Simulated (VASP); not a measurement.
The system is Ge3I.

```
CELL_PARAMETERS angstrom
0.00000 3.99005 3.99005
3.99005 0.00000 3.99005
3.99005 3.99005 0.00000
ATOMIC_POSITIONS crystal
Ge 0.50000 0.50000 0.50000
Ge 0.25000 0.25000 0.25000
Ge 0.75000 0.75000 0.75000
I 0.00000 0.00000 0.00000
```

The cell was generated, and may not be a known phase.

```yaml
Program: VASP 6.6.1
Task: relaxation of cell and atoms
Functional: PBE
Potentials_or_basis: VASP PAW PBE potentials, release 64 (Ge_d, I)
Cutoff: 500 eV
k_mesh: 4 × 4 × 4
Occupations: gaussian, width 0.2 eV
Spin: no spin polarisation
```

At the start: pressure -6.7 GPa; volume 31.76 Å³/atom.

Q: Where does the relaxation end?

A: Over 4 steps the energy falls by 224.1 meV/atom and the volume is 23.35 Å³/atom (-26.5 %); space group Fm-3m (No. 225, to 0.1 Å) before and after.

The path:
```csv
step,energy change (eV),largest force (eV/Å),pressure (GPa),volume (Å³)
1,0.0000,0.0000,-6.68,127.05
2,-0.7707,0.0000,-3.49,104.22
3,-0.8940,0.0000,-0.58,95.00
4,-0.8965,0.0000,0.09,93.40
```

Final structure:
```
Ge I
1.0
     0.00000    3.60117    3.60117
     3.60117    0.00000    3.60117
     3.60117    3.60117    0.00000
Ge I
3 1
Direct
  0.50000 0.50000 0.50000
  0.25000 0.25000 0.25000
  0.75000 0.75000 0.75000
  0.00000 0.00000 0.00000
```

Caveat: the volume moved by over 15 % at a fixed basis, so the end points are rough; an odd number of electrons without spin polarisation forces a metal; a magnetic or distorted state may lie lower.

Time and hardware: the PBE cell relaxation behind this (4 atoms in its input) took 2.2 min (wall time) on one MPI rank of Intel Xeon 8481C. Launch command: `mpirun -np 1 vasp_std > vasp.out`. The host was shared, so the time is rough.
